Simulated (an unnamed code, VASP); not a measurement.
**One calculation of Cs, two programs**

```
Cs
1.0
     0.00000    3.63643    3.63643
     3.63643    0.00000    3.63643
     3.63643    3.63643    0.00000
Cs
1
Direct
  0.00000 0.00000 0.00000
```

Alike in both runs: task single point; functional LDA; k mesh 9 × 9 × 9; occupations fermi-dirac, width 0.1 eV; no spin polarisation.

|  | VASP | unnamed code |
| --- | --- | --- |
| version | VASP 6.6.1 | unnamed code |
| potentials or method | VASP PAW LDA potentials, release 64 (Cs_sv), cutoff 520 eV | plane waves (420 eV) with PAW, scalar-relativistic |
| valence electrons in the cell | 9 | 9 |

|  | VASP | unnamed code | unnamed code less VASP |
| --- | --- | --- | --- |
| pressure (GPa) | 0.0 | 0.0 | +0.01 |

LDA's correlation is that of Perdew and Zunger in VASP and of Perdew and Wang (1992) in the unnamed code.

Spin-orbit coupling is off throughout.
